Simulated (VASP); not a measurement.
Crystal: P3C.

```
P C
1.0
     4.90553    0.00000    0.00000
     0.00000    4.90553    0.00000
     0.00000    0.00000    4.90553
P C
6 2
Direct
  0.25000 0.00000 0.50000
  0.75000 0.00000 0.50000
  0.00000 0.50000 0.25000
  0.00000 0.50000 0.75000
  0.50000 0.75000 0.00000
  0.50000 0.25000 0.00000
  0.00000 0.00000 0.00000
  0.50000 0.50000 0.50000
```

The cell was generated, and may not be a known phase.

```yaml
Program: VASP 6.6.1
Task: relaxation of cell and atoms
Functional: PBE
Potentials_or_basis: VASP PAW PBE potentials, release 64 (P, C)
Cutoff: 600 eV
k_mesh: 3 × 3 × 3
Occupations: gaussian, width 0.2 eV
Spin: no spin polarisation
```

At the start: pressure -11.2 GPa; volume 14.76 Å³/atom.

Question: How do energy, volume and symmetry change on relaxing?

Answer: Over 3 steps the energy falls by 73.6 meV/atom and the volume is 12.86 Å³/atom (-12.9 %); space group Pm-3n (No. 223, to 0.1 Å) before and after.

The path:
```tsv
step	energy change (eV)	largest force (eV/Å)	pressure (GPa)	volume (Å³)
1	0.0000	0.0000	-11.16	118.05
2	-0.5808	0.0000	1.65	101.35
3	-0.5887	0.0000	0.04	102.86
```

Final structure:
```yaml
crystal:
  lattice:
    - [4.68543, 0.00000, 0.00000]
    - [0.00000, 4.68543, 0.00000]
    - [0.00000, 0.00000, 4.68543]
  atoms:
    - { symbol: P, position: [0.25000, 0.00000, 0.50000] }
    - { symbol: P, position: [0.75000, 0.00000, 0.50000] }
    - { symbol: P, position: [0.00000, 0.50000, 0.25000] }
    - { symbol: P, position: [0.00000, 0.50000, 0.75000] }
    - { symbol: P, position: [0.50000, 0.75000, 0.00000] }
    - { symbol: P, position: [0.50000, 0.25000, 0.00000] }
    - { symbol: C, position: [0.00000, 0.00000, 0.00000] }
    - { symbol: C, position: [0.50000, 0.50000, 0.50000] }
```

Caveat: the k points lie up to 0.45 Å⁻¹ apart in the final cell, too coarse for converged energies and pressures of a metal.

Timing: the PBE cell relaxation behind this (8 atoms in its input) needed 42 s of wall time on one MPI rank of Intel Xeon 8481C. Launch command: `mpirun -np 1 vasp_std > vasp.out`. The host was shared, so the time is rough.
